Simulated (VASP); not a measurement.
# SiMo5 (P-3m1) in VASP: further runs

SiMo5 is run at these levels: r2SCAN, PBE; tasks: single point, relaxation of cell and atoms.

All numbers are computed with VASP 6.6.1; they aren't measurements. Logs are shortened: lines on timing, memory, paths and dates and some standing lists are left out, and cuts for length are marked.

### 1 The cell of the first run

It takes space group P-3m1 (No. 164, trigonal). The conventional cell has a = 4.427 Å, b = 4.427 Å, c = 5.366 Å, α = 90.00°, β = 90.00°, γ = 120.00°. Within 3.5 Å of Si (site symmetry -3m) lie 14 Mo at 2.68 to 3.10 Å. Within 3.5 Å of Mo (site symmetry 3m) lie 11 Mo at 2.67 to 3.13 Å and 3 Si at 2.71 Å. Mo (site symmetry 3m) has 11 Mo at 2.67 to 3.15 Å and 3 Si at 3.10 Å within 3.5 Å. Within 3.5 Å of Mo (site symmetry -3m) lie 2 Si at 2.68 Å and 12 Mo at 2.72 to 3.11 Å.

### 2 Single point, r2SCAN

Input file POSCAR:

```
SiMo5
1.0
    4.4266194001      0.0000000000      0.0000000000
   -2.2133097000      3.8335648533      0.0000000000
    0.0000000000      0.0000000000      5.3659423236
Si Mo
1 5
Direct
    0.0000000000      0.0000000000      0.0000000000
    0.6666666667      0.3333333333      0.8310236590
    0.3333333333      0.6666666667      0.6714707248
    0.3333333333      0.6666666667      0.1689763410
    0.6666666667      0.3333333333      0.3285292752
    0.0000000000      0.0000000000      0.5000000000
```

Input file INCAR.step1:

```
PREC     = Accurate       # precision mode
ENCUT    = 520            # plane-wave cutoff, eV
ISMEAR   = 0              # smearing method
SIGMA    = 0.1            # smearing width, eV
LREAL    = F              # projectors in reciprocal space
LASPH    = T              # aspherical terms in the spheres
NELM     = 60             # most SCF steps
NBANDS   = 46             # bands
GGA      = PE             # functional
ALGO     = Normal         # electronic algorithm
EDIFF    = 1E-4           # SCF threshold, eV
LWAVE    = T              # write WAVECAR
LCHARG   = F              # write CHGCAR
```

Input file INCAR.step2:

```
PREC     = Accurate       # precision mode
ENCUT    = 520            # plane-wave cutoff, eV
EDIFF    = 1E-6           # SCF threshold, eV
ISMEAR   = 0              # smearing method
SIGMA    = 0.1            # smearing width, eV
LREAL    = F              # projectors in reciprocal space
LASPH    = T              # aspherical terms in the spheres
NELM     = 60             # most SCF steps
ALGO     = Normal         # electronic algorithm
ISIF     = 2              # what is computed and relaxed
LWAVE    = F              # write WAVECAR
LCHARG   = F              # write CHGCAR
METAGGA  = R2SCAN         # meta-GGA
LMIXTAU  = T            
NBANDS   = 46             # bands
ISTART   = 1
```

Input file KPOINTS:

```
Automatic mesh
0
Gamma
  12 12 6
```

Potentials or basis: VASP PAW PBE potentials, release 64 (Si, Mo_sv).

The run is started by

```bash
$ cat potpaw_PBE.64/Si/POTCAR potpaw_PBE.64/Mo_sv/POTCAR > POTCAR
$ cp INCAR.step1 INCAR
$ mpirun -np 1 vasp_std > vasp.out
$ cp INCAR.step2 INCAR
$ mpirun -np 1 vasp_std > vasp.out
```

OUTCAR:

```text
PREC = Accurate
   ENCUT = 520
   EDIFF = 1E-6
   ISMEAR = 0
   LREAL = F
   LASPH = T
   NELM = 60
   ISIF = 2
   METAGGA = R2SCAN
   ISTART = 1

 ion  position               nearest neighbor table
   1  0.000  0.000  0.000-   6 2.68   6 2.68   2 2.71   4 2.71   4 2.71   2 2.71   2 2.71   4 2.71
                             3 3.10   5 3.10   5 3.10   3 3.10   3 3.10   5 3.10
   2  0.667  0.333  0.831-   5 2.67   3 2.70   3 2.70   3 2.70   5 2.70   1 2.71   1 2.71   1 2.71
                             6 3.11   6 3.11   6 3.11   4 3.13   4 3.13   4 3.13
   3  0.333  0.667  0.671-   4 2.67   2 2.70   2 2.70   2 2.70   4 2.70   6 2.72   6 2.72   6 2.72
                             1 3.10   1 3.10   1 3.10   5 3.15   5 3.15   5 3.15
   4  0.333  0.667  0.169-   3 2.67   5 2.70   5 2.70   5 2.70   3 2.70   1 2.71   1 2.71   1 2.71
                             6 3.11   6 3.11   6 3.11   2 3.13   2 3.13   2 3.13
   5  0.667  0.333  0.329-   2 2.67   4 2.70   4 2.70   4 2.70   2 2.70   6 2.72   6 2.72   6 2.72
                             1 3.10   1 3.10   1 3.10   3 3.15   3 3.15   3 3.15
   6  0.000  0.000  0.500-   1 2.68   1 2.68   5 2.72   3 2.72   3 2.72   5 2.72   5 2.72   3 2.72
                             2 3.11   4 3.11   4 3.11   2 3.11   2 3.11   4 3.11

  LATTYP: Found a hexagonal cell.
 ALAT       =     4.4266194001
 C/A-ratio  =     1.2121987094

  Lattice vectors:

 A1 = (   4.4266194001,   0.0000000000,   0.0000000000)
 A2 = (  -2.2133097000,   3.8335648533,   0.0000000000)
 A3 = (   0.0000000000,   0.0000000000,   5.3659423236)

Analysis of symmetry for initial positions (statically):
=====================================================================
 Subroutine PRICEL returns:
 Original cell was already a primitive cell.

 Routine SETGRP: Setting up the symmetry group for a
 hexagonal supercell.

 Subroutine GETGRP returns: Found 12 space group operations
 (whereof 12 operations were pure point group operations)
 out of a pool of 24 trial point group operations.

The static configuration has the point symmetry D_3d.

Analysis of symmetry for dynamics (positions and initial velocities):
=====================================================================
 Subroutine PRICEL returns:
 Original cell was already a primitive cell.

 Routine SETGRP: Setting up the symmetry group for a
 hexagonal supercell.

 Subroutine GETGRP returns: Found 12 space group operations
 (whereof 12 operations were pure point group operations)
 out of a pool of 24 trial point group operations.

The dynamic configuration has the point symmetry D_3d.

 Subroutine INISYM returns: Found 12 space group operations
 (whereof 12 operations are pure point group operations),
 and found     1 'primitive' translations

----------------------------------------------------------------------------------------

                                     Primitive cell

  volume of cell :      91.0586

  direct lattice vectors                    reciprocal lattice vectors
     4.426619400  0.000000000  0.000000000     0.225906027  0.130426905  0.000000000
    -2.213309700  3.833564853  0.000000000     0.000000000  0.260853811  0.000000000
     0.000000000  0.000000000  5.365942324     0.000000000  0.000000000  0.186360557

  length of vectors
     4.426619400  4.426619400  5.365942324     0.260853811  0.260853811  0.186360557

  position of ions in fractional coordinates (direct lattice)
     0.000000000  0.000000000  0.000000000
     0.666666667  0.333333333  0.831023659
     0.333333333  0.666666667  0.671470725
     0.333333333  0.666666667  0.168976341
     0.666666667  0.333333333  0.328529275
     0.000000000  0.000000000  0.500000000

  ion indices of the primitive-cell ions
   primitive index   ion index
                 1           1
                 2           2
                 3           3
                 4           4
                 5           5
                 6           6

----------------------------------------------------------------------------------------

 KPOINTS: Automatic mesh

Automatic generation of k-mesh.
 Grid dimensions read from file:
 generate k-points for:   12   12    6

 Generating k-lattice:

  Cartesian coordinates                     Fractional coordinates (reciprocal lattice)
     0.018825502  0.010868909  0.000000000     0.083333333  0.000000000  0.000000000
     0.000000000  0.021737818  0.000000000     0.000000000  0.083333333  0.000000000
     0.000000000  0.000000000  0.031060093     0.000000000  0.000000000  0.166666667

  Length of vectors
     0.021737818  0.021737818  0.031060093

  Shift w.r.t. Gamma in fractional coordinates (k-lattice)
     0.000000000  0.000000000  0.000000000

 Subroutine IBZKPT returns following result:
 ===========================================

 Found    100 irreducible k-points:

 Following reciprocal coordinates:
            Coordinates               Weight
  0.000000  0.000000  0.000000      1.000000
[... 46 lines left out ...]
     AMIX     =   0.40;   BMIX     =  1.00
     AMIX_MAG =   1.60;   BMIX_MAG =  1.00
  volume/ion in A,a.u.               =      15.18       102.42
  Fermi-wavevector in a.u.,A,eV,Ry     =   1.527725  2.886981 31.755215  2.333942
  Thomas-Fermi vector in A             =   2.635581
   LORBIT       =      0    0 simple, 1 ext, 2 COOP (PROOUT), +10 PAW based schemes
   METAGGA = R2SCAN    functional components
   LHFCALC =     F    Hartree Fock is set to
   AEXX    =    0.0000 exact exchange contribution
   IVDW    =     0    specifies the selected vdW correction
   LEPSILON=     F    determine dielectric tensor
   LRPA    =     F    only Hartree local field effects (RPA)
 non-spin polarized calculation
 Gauss-broadening in eV      SIGMA  =   0.10
  energy-cutoff  :      520.00
  volume of cell :       91.06
 maximum number of plane-waves:      2480
 NGX is ok and might be reduce to    36

 number of electron      74.0000008 magnetization

 Free energy of the ion-electron system (eV)
  ---------------------------------------------------
  ext. energy  EPLUGINS =         0.00000000
  ---------------------------------------------------
  free energy    TOTEN  =      -139.61898594 eV

  energy without entropy =     -139.60299932  energy(sigma->0) =     -139.61099263

 E-fermi :  12.3268     XC(G=0): -14.3012

 val. band max:       12.3265064028   @ k =   0.2500   0.2500   0.5000
 cond. band min:      12.3385158340   @ k =   0.2500   0.2500   0.0000
 fundamental gap:      0.0120094313
 Fermi energy:        12.3267942277

 k-point     1 :       0.0000    0.0000    0.0000
  band No.  band energies     occupation
      1     -50.7976      2.00000
      2     -50.6280      2.00000
      3     -50.4044      2.00000
      4     -50.3024      2.00000
      5     -50.2525      2.00000
      6     -24.5731      2.00000
[... 38 lines left out ...]
     45      15.7961      0.00000
     46      15.7961      0.00000

 k-point     2 :       0.0833   -0.0000    0.0000
  band No.  band energies     occupation
      1     -50.7924      2.00000
      2     -50.6279      2.00000
      3     -50.4063      2.00000
      4     -50.3037      2.00000
      5     -50.2551      2.00000
      6     -24.5834      2.00000
[... 38 lines left out ...]
     45      15.3966      0.00000
     46      15.5665      0.00000

 k-point     3 :       0.1667    0.0000    0.0000
  band No.  band energies     occupation
      1     -50.7773      2.00000
      2     -50.6280      2.00000
      3     -50.4118      2.00000
      4     -50.3068      2.00000
      5     -50.2621      2.00000
      6     -24.6165      2.00000
[... 38 lines left out ...]
     45      15.0149      0.00000
     46      15.1393      0.00000

 k-point     4 :       0.2500    0.0000    0.0000
  band No.  band energies     occupation
      1     -50.7543      2.00000
      2     -50.6296      2.00000
      3     -50.4205      2.00000
      4     -50.3106      2.00000
      5     -50.2721      2.00000
      6     -24.6654      2.00000
[... 920 lines left out ...]
     45      15.0958      0.00000
     46      15.6842      0.00000

 k-point    23 :       0.1667    0.0000    0.1667
  band No.  band energies     occupation
      1     -50.7688      2.00000
      2     -50.6337      2.00000
      3     -50.4086      2.00000
      4     -50.3081      2.00000
      5     -50.2674      2.00000
      6     -24.5417      2.00000
[... 38 lines left out ...]
     45      14.9960      0.00000
     46      15.1606      0.00000

 k-point    24 :       0.0000    0.1667    0.1667
  band No.  band energies     occupation
      1     -50.7691      2.00000
      2     -50.6329      2.00000
      3     -50.4096      2.00000
      4     -50.3078      2.00000
      5     -50.2672      2.00000
      6     -24.5686      2.00000
[... 38 lines left out ...]
     45      14.9354      0.00000
     46      15.3983      0.00000

 [... further k-points ...]
[... 5 lines left out ...]
  --------------------------------------------------------------------------------------
  -------------------------------------------------------------------------------------
  Total       -1.2210389     -1.2210389     -1.0842835     -0.0000000     -0.0000000      0.0000000
  in kB      -21.4841950    -21.4841950    -19.0779828     -0.0000000     -0.0000000      0.0000000
  external PRESSURE =     -20.6821242 kB  Pullay stress =       0.0000000 kB

 VOLUME and BASIS-vectors are now :
 -----------------------------------------------------------------------------
  energy-cutoff  :      520.00
  volume of cell :       91.06
      direct lattice vectors                 reciprocal lattice vectors
     4.426619400  0.000000000  0.000000000     0.225906027  0.130426905  0.000000000
    -2.213309700  3.833564853  0.000000000     0.000000000  0.260853811  0.000000000
     0.000000000  0.000000000  5.365942324     0.000000000  0.000000000  0.186360557

 POSITION                                       TOTAL-FORCE (eV/Angst)
 -----------------------------------------------------------------------------------
      0.00000      0.00000      0.00000        -0.000000      0.000000     -0.000000
      2.21331      1.27785      4.45923         0.000000      0.000000     -0.032179
     -0.00000      2.55571      3.60307         0.000000     -0.000000      0.105256
     -0.00000      2.55571      0.90672        -0.000000     -0.000000      0.032179
      2.21331      1.27785      1.76287        -0.000000      0.000000     -0.105256
      0.00000      0.00000      2.68297        -0.000000      0.000000     -0.000000
 -----------------------------------------------------------------------------------
    total drift:                                0.000000     -0.000000     -0.000000

  FREE ENERGIE OF THE ION-ELECTRON SYSTEM (eV)
  ---------------------------------------------------
  free  energy   TOTEN  =      -139.6189859442 eV

  energy  without entropy=     -139.6029993238  energy(sigma->0) =     -139.61099263
```

It took 11 min on 1 thread of Intel Xeon 6975P-C (Granite Rapids), shared host; peak memory 0.44 GiB.

Results:

| Item | Value |
| --- | --- |
| Free energy | -139.6190 eV |
| Pressure | -2.1 GPa |
| Largest force | 0.105 eV/Å |
| Band gap on the k mesh | zero (bands 37 and 38 overlap by 1.18 eV) |

Forces on the atoms (eV/Å):
```
Si   0.000  0.000  0.000
Mo   0.000  0.000 -0.032
Mo   0.000  0.000  0.105
Mo   0.000  0.000  0.032
Mo   0.000  0.000 -0.105
Mo   0.000  0.000  0.000
```

Stress tensor (GPa, compression positive):
```
-2.15  0.00  0.00
 0.00 -2.15  0.00
 0.00  0.00 -1.91
```

Caveat: the PAW data sets were made with another functional, which shifts forces and pressure a little.

### 3 Single point, PBE

Input file INCAR:

```
SYSTEM = SiMo5
PREC = Accurate ; ENCUT = 520
EDIFF = 1E-6 ; ISMEAR = 0
SIGMA = 0.2 ; LREAL = .False.
LASPH = .True. ; NELM = 80
ALGO = Normal ; ISIF = 2
LWAVE = .False. ; LCHARG = .False.
GGA = PE ; NBANDS = 46
```

Input file KPOINTS:

```
Automatic mesh
0
Gamma
  4 4 3
  0 0 0
```

Input file POSCAR:

```
SiMo5
1.0
    4.4173310422      0.0000000000      0.0000000000
   -2.2086655211      3.8255208995      0.0000000000
    0.0000000000      0.0000000000      5.3902538259
Si Mo
1 5
Direct
    0.0000000000      0.0000000000      0.0000000000
    0.6666666667      0.3333333333      0.8307905851
    0.3333333333      0.6666666667      0.6733228934
    0.3333333333      0.6666666667      0.1692094149
    0.6666666667      0.3333333333      0.3266771066
    0.0000000000      0.0000000000      0.5000000000
```

Potentials or basis: VASP PAW PBE potentials, release 64 (Si, Mo_sv).

The run is started by

```bash
$ cat potpaw_PBE.64/Si/POTCAR potpaw_PBE.64/Mo_sv/POTCAR > POTCAR
$ mpirun -np 1 vasp_std > vasp.out
```

It took 24 s on 1 thread of Intel Xeon 6975P-C (Granite Rapids), shared host; peak memory 0.22 GiB.

The run converged. Its results:

```yaml
Free_energy: -60.5728 eV
Pressure: 0.5 GPa
Largest_force: 0.034 eV/Å
Band_gap_on_the_k_mesh: zero (bands 37 and 38 overlap by 0.51 eV)
```

Forces in eV/Å, atoms in the order of the input:
```
Si   0.000  0.000  0.000
Mo   0.000  0.000  0.034
Mo   0.000  0.000 -0.021
Mo   0.000  0.000 -0.034
Mo   0.000  0.000  0.021
Mo   0.000  0.000  0.000
```

Stress tensor (GPa, compression positive):
```
0.66 0.00 0.00
0.00 0.66 0.00
0.00 0.00 0.19
```

Levels at points of the mesh, in eV from the Fermi level:
```
           k point  band 35  band 36  band 37  band 38  band 39  band 40
(0.00, 0.00, 0.00)    -1.56     0.38     0.38     0.66     2.01     2.01
(0.50, 0.00, 0.00)    -0.58    -0.47    -0.39    -0.10     1.17     1.45
```

Caveat: the k points lie up to 0.41 Å⁻¹ apart, too coarse for converged energies and pressures of a metal.

### 4 Relaxation of cell and atoms, PBE

This run uses another cell than the first one, of 16.67 Å³/atom.

Input file INCAR:

```
PREC = Accurate
ENCUT = 600
EDIFF = 1E-6
ISMEAR = 0
SIGMA = 0.2
LREAL = F
LASPH = T
NELM = 60
ALGO = Normal
ISIF = 3
LWAVE = F
LCHARG = F
GGA = PE
IBRION = 2
NSW = 36
EDIFFG = -0.08
```

Input file KPOINTS:

```
regular mesh
0
Gamma
  4 4 3
```

Input file POSCAR:

```
SiMo5
1.0
    4.5500000000      0.0000000000      0.0000000000
   -2.2750000000      3.9404155900      0.0000000000
    0.0000000000      0.0000000000      5.5800000000
Si Mo
1 5
Direct
    0.0000000000      0.0000000000      0.0000000000
    0.6666666700      0.3333333300      0.8333300000
    0.3333333300      0.6666666700      0.6666700000
    0.3333333300      0.6666666700      0.1666700000
    0.6666666700      0.3333333300      0.3333300000
    0.0000000000      0.0000000000      0.5000000000
```

The run is started by

```bash
$ cat potpaw_PBE.64/Si/POTCAR potpaw_PBE.64/Mo_sv/POTCAR > POTCAR
$ mpirun -np 1 vasp_std > vasp.out
```

It took 2.5 min on 1 thread of Intel Xeon 6975P-C (Granite Rapids), shared host; peak memory 0.26 GiB.

Results (log left out):

```yaml
Free_energy: -60.5808 eV
Relaxed_volume: 15.24 Å³/atom
Relaxed_cell: a = 4.425 Å, b = 4.425 Å, c = 5.392 Å, α = 90.00°, β = 90.00°, γ = 120.00°
Space_group_after_relaxing_to_0.1_Å: P-3m1 (No. 164)
Energy_gained_by_relaxing: 95.0 meV/atom
Ionic_steps: 8
Pressure_after_relaxing: -0.5 GPa
Largest_force_after_relaxing: 0.046 eV/Å
Band_gap_on_the_k_mesh: zero (bands 37 and 38 overlap by 0.51 eV)
```

Forces in eV/Å, atoms in the order of the input:
```
Si   0.000  0.000  0.000
Mo   0.000  0.000 -0.046
Mo   0.000  0.000 -0.006
Mo   0.000  0.000  0.046
Mo   0.000  0.000  0.006
Mo   0.000  0.000  0.000
```

Stress tensor (GPa, compression positive):
```
-0.47  0.00  0.00
 0.00 -0.47  0.00
 0.00  0.00 -0.62
```

Step by step:
| step | energy change (eV) | largest force (eV/Å) | pressure (GPa) | volume (Å³) |
| --- | --- | --- | --- | --- |
| 1 | 0.0000 | 0.3497 | -18.57 | 100.04 |
| 2 | 2.7514 | 0.4145 | 75.69 | 74.59 |
| 3 | -0.5526 | 0.4476 | -1.58 | 91.86 |
| 4 | -0.5557 | 0.4513 | -0.31 | 91.37 |
| 5 | -0.5559 | 0.4529 | 0.17 | 91.20 |
| 6 | -0.5680 | 0.1478 | 0.20 | 91.17 |
| 7 | -0.5696 | 0.1113 | 0.24 | 91.15 |
| 8 | -0.5702 | 0.0458 | -0.52 | 91.44 |

Final structure:
```cif
data_structure
_symmetry_space_group_name_H-M 'P 1'
_symmetry_Int_Tables_number 1
_cell_length_a 4.4249
_cell_length_b 4.4249
_cell_length_c 5.3924
_cell_angle_alpha 90.000
_cell_angle_beta 90.000
_cell_angle_gamma 120.000
_cell_volume 91.44
loop_
_atom_site_label
_atom_site_type_symbol
_atom_site_fract_x
_atom_site_fract_y
_atom_site_fract_z
_atom_site_occupancy
Si1 Si 0.00000 0.00000 0.00000 1
Mo1 Mo 0.66667 0.33333 0.83181 1
Mo2 Mo 0.33333 0.66667 0.67297 1
Mo3 Mo 0.33333 0.66667 0.16819 1
Mo4 Mo 0.66667 0.33333 0.32703 1
Mo5 Mo 0.00000 0.00000 0.50000 1
```

Levels at points of the mesh, in eV from the Fermi level:
| k point | band 33 | band 34 | band 35 | band 36 | band 37 | band 38 | band 39 | band 40 | band 41 | band 42 |
| --- | --- | --- | --- | --- | --- | --- | --- | --- | --- | --- |
| (0.00, 0.00, 0.00) | -2.34 | -1.56 | -1.56 | 0.38 | 0.38 | 0.64 | 2.00 | 2.00 | 2.02 | 2.02 |
| (0.50, 0.00, 0.00) | -2.21 | -0.95 | -0.58 | -0.48 | -0.38 | -0.11 | 1.16 | 1.46 | 1.46 | 1.65 |

Caveat: the k points lie up to 0.41 Å⁻¹ apart in the final cell, too coarse for converged energies and pressures of a metal; the relaxation stopped at a loose force limit of 0.08 eV/Å, so its end isn't a converged minimum.

### 5 The runs side by side

```csv
task,level,cell,k mesh,cutoff (eV),smearing,gap on the mesh (eV),pressure (GPa),largest force (eV/Å)
single point,r2SCAN,"a = 4.427, b = 4.427, c = 5.366 Å, angles 90.0, 90.0, 120.0°, 6 atoms, atomic positions A",12 × 12 × 6,520,gaussian 0.1 eV,none,-2.1,0.11
single point,PBE,"a = 4.417, b = 4.417, c = 5.390 Å, angles 90.0, 90.0, 120.0°, 6 atoms, atomic positions B",4 × 4 × 3,520,gaussian 0.2 eV,none,0.5,0.03
relaxation of cell and atoms,PBE,"relaxed from a = 4.550, b = 4.550, c = 5.580 Å, angles 90.0, 90.0, 120.0°, 6 atoms, atomic positions C",4 × 4 × 3,600,gaussian 0.2 eV,none,-0.5,0.05
```

Alike in all rows: potentials or basis VASP PAW PBE potentials, release 64 (Si, Mo_sv); no spin polarisation.

Caveats: some runs use coarse meshes; the PAW data sets were made with another functional, which shifts forces and pressure a little (at least some runs); the relaxation stopped at a loose force limit of 0.08 eV/Å, so its end isn't a converged minimum (at least some runs).

Absolute energies hang on the potentials; compare differences alone.

The gap in the log of VASP goes by the Fermi energy; the results here count the filled bands.